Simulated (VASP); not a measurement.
Set up this calculation in VASP 6.6.1, as the native input.

```yaml
Task: single point
Functional: r2SCAN
Potentials_or_basis: VASP PAW PBE potentials, release 64 (Al, Ga_d, N)
Cutoff: 520 eV
k_mesh: 8 × 8 × 6
Occupations: gaussian, width 0.02 eV
Spin: no spin polarisation
Dipole_correction: no
Further_INCAR_settings: ALGO = Normal; EDIFF = 1e-06; NBANDS = 21
```

AlGaN2:

```
CELL_PARAMETERS angstrom
3.07576 0.00000 0.00000
0.00000 3.15422 0.00000
0.00000 0.00000 4.44447
ATOMIC_POSITIONS crystal
Al 0.50000 0.50000 0.50000
Ga 0.00000 0.00000 0.00000
N 0.50000 0.00000 0.73908
N 0.00000 0.50000 0.26092
```

This cell differs from its parent crystal: uniaxial strain along a: -2.0 %.

One way to write it, as run:

POSCAR

```
AlGaN2
1.0
    3.0757558967      0.0000000000      0.0000000000
    0.0000000000      3.1542190573      0.0000000000
    0.0000000000      0.0000000000      4.4444685234
Al Ga N
1 1 2
Direct
    0.5000000000      0.5000000000      0.5000000000
    0.0000000000      0.0000000000      0.0000000000
    0.5000000000      0.0000000000      0.7390831718
    0.0000000000      0.5000000000      0.2609168282
```

INCAR.step1

```
SYSTEM = AlGaN2
PREC = Accurate ; ENCUT = 520
ISMEAR = 0 ; SIGMA = 0.02
LREAL = .FALSE. ; LASPH = .TRUE.
NELM = 60 ; NBANDS = 21
GGA = PE ; ALGO = Normal
EDIFF = 1E-4 ; LWAVE = .TRUE.
LCHARG = .FALSE.
```

INCAR.step2

```
SYSTEM = AlGaN2
PREC = Accurate ; ENCUT = 520
EDIFF = 1E-6 ; ISMEAR = 0
SIGMA = 0.02 ; LREAL = .FALSE.
LASPH = .TRUE. ; NELM = 60
ALGO = Normal ; ISIF = 2
LWAVE = .FALSE. ; LCHARG = .FALSE.
METAGGA = R2SCAN ; LMIXTAU = .TRUE.
NBANDS = 21 ; ISTART = 1
```

KPOINTS

```
Automatic mesh
0
G
  8 8 6
  0 0 0
```

Potentials or basis: VASP PAW PBE potentials, release 64 (Al, Ga_d, N).

The run is started by

```bash
$ cat potpaw_PBE.64/Al/POTCAR potpaw_PBE.64/Ga_d/POTCAR potpaw_PBE.64/N/POTCAR > POTCAR
$ cp INCAR.step1 INCAR
$ mpirun -np 1 vasp_std > vasp.out
$ cp INCAR.step2 INCAR
$ mpirun -np 1 vasp_std > vasp.out
```

Results of the run:

- Pressure: 2.6 GPa
- Largest force: 0.309 eV/Å
- Band gap on the k mesh: 3.36 eV

Caveat: the cell differs from its parent crystal (uniaxial strain along a: -2.0 %); the stress differs along the axes, from -3 to 9 GPa; the PAW data sets were made with another functional, which shifts forces and pressure a little.

Run time: 5.7 min on 1 thread of Intel Xeon 8259CL, on a shared host, peak memory 0.23 GiB.
